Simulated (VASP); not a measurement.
# MgRh (Pm-3m) in VASP: further runs, part 2 of 2

VASP 6.6.1.

### 4 Vibrations by perturbation theory, LDA

This run uses another cell than the first one, of 14.18 Å³/atom.

Input file INCAR:

```
SYSTEM = MgRh
PREC = Accurate
ENCUT = 520
EDIFF = 1E-8
ISMEAR = -1
SIGMA = 0.15
LREAL = .FALSE.
LASPH = .TRUE.
NELM = 80
ALGO = Normal
ISIF = 2
LWAVE = .FALSE.
LCHARG = .FALSE.
IBRION = 8
NSW = 1
```

Input file KPOINTS:

```
Automatic mesh
0
G
  14 14 14
  0 0 0
```

Input file POSCAR:

```
MgRh
1.0
    3.0497045443      0.0000000000      0.0000000000
    0.0000000000      3.0497045443      0.0000000000
    0.0000000000      0.0000000000      3.0497045443
Mg Rh
1 1
Direct
    0.0000000000      0.0000000000      0.0000000000
    0.5000000000      0.5000000000      0.5000000000
```

Potentials or basis: VASP PAW LDA potentials, release 64 (Mg, Rh_pv).

Started as:

```
$ cat potpaw_LDA.64/Mg/POTCAR potpaw_LDA.64/Rh_pv/POTCAR > POTCAR
$ mpirun -np 1 vasp_std > vasp.out
```

OUTCAR:

```text
SYSTEM = MgRh
   PREC = Accurate
   ENCUT = 520
   EDIFF = 1E-8
   ISMEAR = -1
   LREAL = .FALSE.
   LASPH = .TRUE.
   NELM = 80
   ISIF = 2
   IBRION = 8
   NSW = 1

 ion  position               nearest neighbor table
   1  0.000  0.000  0.000-   2 2.64   2 2.64   2 2.64   2 2.64   2 2.64   2 2.64   2 2.64   2 2.64

   2  0.500  0.500  0.500-   1 2.64   1 2.64   1 2.64   1 2.64   1 2.64   1 2.64   1 2.64   1 2.64

  LATTYP: Found a simple cubic cell.
 ALAT       =     3.0497045443

  Lattice vectors:

 A1 = (   3.0497045443,   0.0000000000,   0.0000000000)
 A2 = (   0.0000000000,   3.0497045443,   0.0000000000)
 A3 = (   0.0000000000,   0.0000000000,   3.0497045443)

Analysis of symmetry for initial positions (statically):
=====================================================================
 Subroutine PRICEL returns:
 Original cell was already a primitive cell.

 Routine SETGRP: Setting up the symmetry group for a
 simple cubic supercell.

 Subroutine GETGRP returns: Found 48 space group operations
 (whereof 48 operations were pure point group operations)
 out of a pool of 48 trial point group operations.

The static configuration has the point symmetry O_h .

Analysis of symmetry for dynamics (positions and initial velocities):
=====================================================================
 Subroutine PRICEL returns:
 Original cell was already a primitive cell.

 Routine SETGRP: Setting up the symmetry group for a
 simple cubic supercell.

 Subroutine GETGRP returns: Found 48 space group operations
 (whereof 48 operations were pure point group operations)
 out of a pool of 48 trial point group operations.

The dynamic configuration has the point symmetry O_h .

 Subroutine INISYM returns: Found 48 space group operations
 (whereof 48 operations are pure point group operations),
 and found     1 'primitive' translations

----------------------------------------------------------------------------------------

                                     Primitive cell

  volume of cell :      28.3644

  direct lattice vectors                    reciprocal lattice vectors
     3.049704544  0.000000000  0.000000000     0.327900616  0.000000000  0.000000000
     0.000000000  3.049704544  0.000000000     0.000000000  0.327900616  0.000000000
     0.000000000  0.000000000  3.049704544     0.000000000  0.000000000  0.327900616

  length of vectors
     3.049704544  3.049704544  3.049704544     0.327900616  0.327900616  0.327900616

  position of ions in fractional coordinates (direct lattice)
     0.000000000  0.000000000  0.000000000
     0.500000000  0.500000000  0.500000000

  ion indices of the primitive-cell ions
   primitive index   ion index
                 1           1
                 2           2

[... 132 lines left out ...]
      3     -37.9928      2.00000
      4      -0.1976      2.00000
      5       3.8858      2.00000
      6       3.8858      2.00000
      7       6.8183      1.70167
      8       6.8183      1.70167
      9       6.8183      1.70167
     10      15.5681      0.00000
     11      15.5681      0.00000
     12      15.5681      0.00000
[... 331 lines left out ...]
 k-point    24 :       0.3571    0.2143    0.0000
  band No.  band energies     occupation
      1     -38.0805      2.00000
      2     -38.0288      2.00000
      3     -37.9821      2.00000
      4       2.4686      2.00000
      5       4.1969      2.00000
      6       4.9056      2.00000
      7       5.9201      1.99912
      8       5.9399      1.99900
      9       6.4655      1.96716
     10      10.1968      0.00000
     11      14.5426      0.00000
     12      17.3135      0.00000

 [... further k-points ...]
[... 5 lines left out ...]
  --------------------------------------------------------------------------------------
  -------------------------------------------------------------------------------------
  Total       -0.0543053     -0.0543053     -0.0543053      0.0000000     -0.0000000      0.0000000
  in kB       -3.0674630     -3.0674630     -3.0674630      0.0000000     -0.0000000      0.0000000
  external PRESSURE =      -3.0674630 kB  Pullay stress =       0.0000000 kB

 VOLUME and BASIS-vectors are now :
 -----------------------------------------------------------------------------
  energy-cutoff  :      520.00
  volume of cell :       28.36
      direct lattice vectors                 reciprocal lattice vectors
     3.049704544  0.000000000  0.000000000     0.327900616  0.000000000  0.000000000
     0.000000000  3.049704544  0.000000000     0.000000000  0.327900616  0.000000000
     0.000000000  0.000000000  3.049704544     0.000000000  0.000000000  0.327900616

 POSITION                                       TOTAL-FORCE (eV/Angst)
 -----------------------------------------------------------------------------------
      0.00000      0.00000      0.00000         0.000000      0.000000      0.000000
      1.52485      1.52485      1.52485         0.000000      0.000000      0.000000
 -----------------------------------------------------------------------------------
    total drift:                                0.000000     -0.000000     -0.000000

  FREE ENERGIE OF THE ION-ELECTRON SYSTEM (eV)
  ---------------------------------------------------
  free  energy   TOTEN  =       -11.5555641966 eV

  energy  without entropy=      -11.4586281693  energy(sigma->0) =      -11.50709618

[... ionic steps 2 to 3 ...]

--------------------------------------- Ionic step        4  -------------------------------------------

------------------------ aborting loop because EDIFF is reached ----------------------------------------

[... ionic steps 5 to 6 ...]

--------------------------------------- Ionic step        7  -------------------------------------------

 Free energy of the ion-electron system (eV)
  ---------------------------------------------------
  ---------------------------------------------------
  free energy    TOTEN  =        -0.50342283 eV

  energy without entropy =       -0.50342281

------------------------ aborting loop because EDIFF is reached ----------------------------------------

 INTERNAL STRAIN TENSOR  FOR ION    2  DIRECTION 1   (eV/Angst):
 -----------------------------------------------------------------------------
     0.03897  0.00000  0.00000
     0.00000 -0.00560  0.00000
    -0.00000  0.00000 -0.00560

 INTERNAL STRAIN TENSOR FOR ION    2 for displacements in x,y,z  (eV/Angst):
          X           Y           Z          XY          YZ          ZX
  --------------------------------------------------------------------------------
  x     0.00000     0.00000     0.00000     0.00000     0.00000     0.00000
  y     0.00000     0.00000     0.00000     0.00000     0.00000     0.00000
  z     0.00000     0.00000     0.00000     0.00000     0.00000     0.00000

 SECOND DERIVATIVES (NOT SYMMETRIZED)
 ------------------------------------
               1X          1Y          1Z          2X          2Y          2Z
  1X    -6.272449   -0.000000    0.000000    6.272449    0.000000   -0.000000
  1Y     0.000000   -6.272449   -0.000000   -0.000000    6.272449    0.000000
  1Z    -0.000000   -0.000000   -6.272449    0.000000    0.000000    6.272449
  2X     6.278482    0.000000    0.000000   -6.278482   -0.000000   -0.000000
  2Y     0.000000    6.278482   -0.000000   -0.000000   -6.278482    0.000000
  2Z    -0.000000   -0.000000    6.278482    0.000000    0.000000   -6.278482

 Eigenvectors and eigenvalues of the dynamical matrix
 ----------------------------------------------------

   1 f  =    8.830868 THz    55.485979 2PiTHz  294.566046 cm-1    36.521519 meV
             X         Y         Z           dx          dy          dz
      0.000000  0.000000  0.000000    -0.899328   -0.000000   -0.000000
      1.524852  1.524852  1.524852     0.437275    0.000000    0.000000
[... 21 lines left out ...]
   6 f/i=    0.001669 THz     0.010488 2PiTHz    0.055679 cm-1     0.006903 meV
             X         Y         Z           dx          dy          dz
      0.000000  0.000000  0.000000    -0.000000   -0.437275   -0.000000
      1.524852  1.524852  1.524852    -0.000000   -0.899328    0.000000

--------------------------------------------------------------------------------------------------------

 ELASTIC MODULI CONTR FROM IONIC RELAXATION (kBar)
 Direction    XX          YY          ZZ          XY          YZ          ZX
 --------------------------------------------------------------------------------
 XX           0.0000      0.0000      0.0000      0.0000      0.0000      0.0000
 YY           0.0000      0.0000      0.0000      0.0000      0.0000      0.0000
 ZZ           0.0000      0.0000      0.0000      0.0000      0.0000      0.0000
 XY           0.0000      0.0000      0.0000      0.0000      0.0000      0.0000
 YZ           0.0000      0.0000      0.0000      0.0000      0.0000      0.0000
 ZX           0.0000      0.0000      0.0000      0.0000      0.0000      0.0000
 --------------------------------------------------------------------------------
```

OSZICAR:

```text
N       E                     dE             d eps       ncg     rms          rms(c)
DAV:   1     0.117385253338E+03    0.11739E+03   -0.10527E+04  3064   0.138E+03
DAV:   2    -0.980534337406E+01   -0.12719E+03   -0.12141E+03  3048   0.352E+02
DAV:   3    -0.118663137849E+02   -0.20610E+01   -0.20267E+01  3328   0.500E+01
DAV:   4    -0.118780384599E+02   -0.11725E-01   -0.11720E-01  3100   0.393E+00
[... 40 lines left out ...]
RMM:  10    -0.503422209093E+00   -0.10089E-05   -0.13078E-07 12356   0.399E-04    0.289E-05
RMM:  11    -0.503422804819E+00   -0.59573E-06    0.83135E-08 12279   0.194E-04    0.485E-06
RMM:  12    -0.503422804781E+00    0.37302E-10    0.24210E-07 12800   0.105E-04    0.225E-06
RMM:  13    -0.503422820939E+00   -0.16158E-07    0.10911E-07 12027   0.767E-05    0.838E-07
RMM:  14    -0.503422829428E+00   -0.84889E-08    0.28074E-08 11139   0.580E-05    0.413E-07
 Linear response finished
```

Run time: 4.1 min. Hardware: 1 thread of Intel Xeon 8259CL, shared host; peak memory 0.34 GiB.

What came out:

| Item | Value |
| --- | --- |
| Highest phonon frequency at Γ | 295 cm⁻¹ |

Phonon frequencies in cm⁻¹ (negative: imaginary):
| q point | frequencies |
| --- | --- |
| (0.000, 0.000, 0.000) | 0 0 0 295 295 295 |

### 5 Elastic constants, LDA

Input file INCAR:

```
PREC = Accurate
ENCUT = 600
EDIFF = 1E-8
ISMEAR = -1
SIGMA = 0.15
LREAL = F
LASPH = T
NELM = 100
ALGO = Normal
ISIF = 3
LWAVE = F
LCHARG = T
IBRION = 6
NFREE = 2
POTIM = 0.015
NSW = 1
```

Input file KPOINTS:

```
Automatic mesh
0
Gamma
  14 14 14
```

Input file POSCAR:

```
MgRh
1.0
    2.9168639323      0.0000000000      0.0000000000
    0.0000000000      2.9168639323      0.0000000000
    0.0000000000      0.0000000000      2.9168639323
Mg Rh
1 1
Direct
    0.0000000000      0.0000000000      0.0000000000
    0.5000000000      0.5000000000      0.5000000000
```

Started as:

```
$ cat potpaw_LDA.64/Mg/POTCAR potpaw_LDA.64/Rh_pv/POTCAR > POTCAR
$ mpirun -np 1 vasp_std > vasp.out
```

It took 21 min on 1 thread of Intel Xeon 8259CL, shared host; peak memory 0.58 GiB.

The run converged. Its results:

* Elastic constants C11, C12, C44: 333, 200, 127 GPa
* Voigt bulk modulus: 244 GPa
* Highest phonon frequency at Γ: 364 cm⁻¹

Phonon frequencies in cm⁻¹ (negative: imaginary):
| q point | frequencies |
| --- | --- |
| (0.000, 0.000, 0.000) | 0 0 0 364 364 364 |

Elastic tensor in Voigt notation (GPa, in the Cartesian axes of the cell as first typed):
```
333 200 200   0   0   0
200 333 200   0   0   0
200 200 333   0   0   0
  0   0   0 127   0   0
  0   0   0   0 127   0
  0   0   0   0   0 127
```

Clamped-ion elastic tensor (GPa):
```
333 200 200   0   0   0
200 333 200   0   0   0
200 200 333   0   0   0
  0   0   0 127   0   0
  0   0   0   0 127   0
  0   0   0   0   0 127
```

Pressure term: the cell is under a pressure of 24.7 GPa, the mean of the first three numbers on the first "in kB" line of OUTCAR. That line isn't among those quoted here. By convention, VASP's IBRION = 6 tables give the curvature of the energy in logarithmic strain, while the moduli and stability follow from the slopes of stress against strain. In a stressed cell the two differ by the pressure in the nine constants of the upper-left block (C11, C12, …, C33). So 24.7 GPa was added to those nine, and the others, such as C44, are unchanged. That makes C11 333 GPa in place of 309, and the Voigt bulk modulus 244 GPa in place of 220.

Caveat: the cell is under stress, which shifts elastic constants.

### 6 Vibrations by perturbation theory, LDA

This run uses another cell than the first one, of 14.18 Å³/atom.

Input file INCAR:

```
SYSTEM = MgRh
PREC = Accurate
ENCUT = 520
EDIFF = 1E-8
ISMEAR = -1
SIGMA = 0.15
LREAL = .FALSE.
LASPH = .TRUE.
NELM = 80
ALGO = Normal
ISIF = 2
LWAVE = .FALSE.
LCHARG = .FALSE.
IBRION = 8
NSW = 1
```

Input file KPOINTS:

```
Automatic mesh
0
G
  14 14 14
  0 0 0
```

Input file POSCAR:

```
MgRh
1.0
    3.0497045441      0.0000000000      0.0000000000
    0.0000000000      3.0497045441      0.0000000000
    0.0000000000      0.0000000000      3.0497045441
Mg Rh
1 1
Direct
    0.0000000000      0.0000000000      0.0000000000
    0.5000000000      0.5000000000      0.5000000000
```

Potentials or basis: VASP PAW LDA potentials, release 64 (Mg, Rh_pv).

Started as:

```
$ cat potpaw_LDA.64/Mg/POTCAR potpaw_LDA.64/Rh_pv/POTCAR > POTCAR
$ mpirun -np 1 vasp_std > vasp.out
```

OUTCAR:

```text
SYSTEM = MgRh
   PREC = Accurate
   ENCUT = 520
   EDIFF = 1E-8
   ISMEAR = -1
   LREAL = .FALSE.
   LASPH = .TRUE.
   NELM = 80
   ISIF = 2
   IBRION = 8
   NSW = 1

 ion  position               nearest neighbor table
   1  0.000  0.000  0.000-   2 2.64   2 2.64   2 2.64   2 2.64   2 2.64   2 2.64   2 2.64   2 2.64

   2  0.500  0.500  0.500-   1 2.64   1 2.64   1 2.64   1 2.64   1 2.64   1 2.64   1 2.64   1 2.64

  LATTYP: Found a simple cubic cell.
 ALAT       =     3.0497045441

[... 617 lines left out ...]
               1X          1Y          1Z          2X          2Y          2Z
  1X    -6.272460   -0.000000    0.000000    6.272460    0.000000   -0.000000
  1Y    -0.000000   -6.272460   -0.000000    0.000000    6.272460    0.000000
  1Z     0.000000    0.000000   -6.272460   -0.000000   -0.000000    6.272460
  2X     6.277877   -0.000000    0.000000   -6.277877    0.000000    0.000000
  2Y    -0.000000    6.277877    0.000000    0.000000   -6.277877   -0.000000
  2Z    -0.000000   -0.000000    6.277877    0.000000    0.000000   -6.277877

 Eigenvectors and eigenvalues of the dynamical matrix
 ----------------------------------------------------

   1 f  =    8.830793 THz    55.485506 2PiTHz  294.563534 cm-1    36.521207 meV
             X         Y         Z           dx          dy          dz
      0.000000  0.000000  0.000000    -0.899336    0.000000   -0.000000
      1.524852  1.524852  1.524852     0.437257   -0.000000    0.000000
[... 21 lines left out ...]
   6 f/i=    0.001499 THz     0.009416 2PiTHz    0.049990 cm-1     0.006198 meV
             X         Y         Z           dx          dy          dz
      0.000000  0.000000  0.000000     0.000000    0.000000   -0.437257
      1.524852  1.524852  1.524852    -0.000000    0.000000   -0.899336

--------------------------------------------------------------------------------------------------------

 ELASTIC MODULI CONTR FROM IONIC RELAXATION (kBar)
 Direction    XX          YY          ZZ          XY          YZ          ZX
 --------------------------------------------------------------------------------
 XX           0.0000      0.0000      0.0000      0.0000      0.0000      0.0000
 YY           0.0000      0.0000      0.0000      0.0000      0.0000      0.0000
 ZZ           0.0000      0.0000      0.0000      0.0000      0.0000      0.0000
 XY           0.0000      0.0000      0.0000      0.0000      0.0000      0.0000
 YZ           0.0000      0.0000      0.0000      0.0000      0.0000      0.0000
 ZX           0.0000      0.0000      0.0000      0.0000      0.0000      0.0000
 --------------------------------------------------------------------------------
```

OSZICAR:

```text
N       E                     dE             d eps       ncg     rms          rms(c)
DAV:   1     0.117385253354E+03    0.11739E+03   -0.10527E+04  3064   0.138E+03
DAV:   2    -0.980534337398E+01   -0.12719E+03   -0.12141E+03  3048   0.352E+02
DAV:   3    -0.118663137852E+02   -0.20610E+01   -0.20267E+01  3328   0.500E+01
DAV:   4    -0.118780384599E+02   -0.11725E-01   -0.11720E-01  3100   0.393E+00
[... 43 lines left out ...]
RMM:  14    -0.503422843200E+00   -0.78568E-08   -0.16203E-07 12110   0.116E-04    0.325E-07
RMM:  15    -0.503422844807E+00   -0.16068E-08   -0.12835E-07  5867   0.107E-04    0.473E-07
RMM:  16    -0.503422849602E+00   -0.47957E-08   -0.10282E-07  6771   0.103E-04    0.351E-07
RMM:  17    -0.503422852446E+00   -0.28439E-08   -0.92087E-08  8662   0.100E-04    0.831E-08
 Linear response finished
```

stdout:

```text
POSCAR found type information on POSCAR MgRh
 POSCAR found :  2 types and       2 ions
 scaLAPACK will be used
 LDA part: xc-table for (Slater(with rela. corr.)+CA(PZ))
 , standard interpolation
 POSCAR, INCAR and KPOINTS ok, starting setup
 FFT: planning ... GRIDC
 FFT: planning ... GRID_SOFT
 FFT: planning ... GRID
 WAVECAR not read
 entering main loop
 Linear response reoptimize wavefunctions to high precision
 Linear response DOF=           2
 Linear response progress:
 first order change of Fermi-energy  -0.22606E-03
 force on displaced ion       1 direction 1 :  -6.272  -0.000   0.000
 Linear response progress:
 first order change of Fermi-energy   0.12452E-02
 force on displaced ion       2 direction 1 :  -6.278  -0.000  -0.000
 Linear response finished
```

Run time: 5.6 min. Hardware: 1 thread of Oxide Virtual Turin-like, shared host; peak memory 0.34 GiB.

What came out:

```yaml
Highest_phonon_frequency_at_Γ: 295 cm⁻¹
```

Phonon frequencies in cm⁻¹ (negative: imaginary):
```tsv
q point	frequencies
(0.000, 0.000, 0.000)	0 0 0 295 295 295
```
